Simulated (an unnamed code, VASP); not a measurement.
W: VASP beside the unnamed code

```
CELL_PARAMETERS angstrom
0.00000 -1.98627 -1.98627
0.00000 1.98627 -1.98627
3.97254 0.00000 0.00000
ATOMIC_POSITIONS crystal
W 0.53051 0.46949 0.49315
W 0.96949 0.03051 0.00685
```

Change from the starting cell: mode 4 frozen in at -0.121 Å and mode 6 at -0.027 Å (largest displacements).

Alike in both runs: task single point; functional LDA; k mesh 16 × 16 × 12; occupations gaussian, width 0.15 eV; no spin polarisation.

```csv
,VASP,unnamed code
version,VASP 6.6.1,unnamed code
potentials or method,"VASP PAW LDA potentials, release 64 (W_sv)","scalar-relativistic, plane waves, PAW"
plane-wave cutoff (eV),520,420
valence electrons in the cell,28,28
```

```csv
,VASP,unnamed code,unnamed code less VASP
gap on the k mesh at the Fermi level (eV),none,none,-
pressure (GPa),5.8,3.9,-1.94
"traceless stress, the component that is largest in VASP (GPa)",-4.29,-4.30,-0.011
rms of the force components (eV/Å),0.678,0.656,-0.0221
```

LDA's correlation is that of Perdew and Zunger in VASP and of Perdew and Wang (1992) in the unnamed code. Atom by atom the forces differ by 0.022 eV/Å (rms over components). A gap of «none» marks a metal or a gap that the smearing closes.

Neither program's run includes spin-orbit coupling.

How long it took:

|  | VASP | unnamed code |
| --- | --- | --- |
| wall time | not given | 5.8 s |
| run on | 1 core | 2 threads |
| processor | AMD EPYC 7R13 | Intel Xeon 6975P-C (Granite Rapids) |
| launch command | `mpirun -np 1 vasp_std > vasp.out` | `dft run input.yaml --threads 2 --pin off --max-ram 4096MiB --backend cpu --events-out ev --progress --plain --runs-dir out` |

Each time is that of a single run on a host shared with other jobs, which can slow it. A time includes anything else that the run computed. The unnamed code was a development build. These times show the scale of the cost.
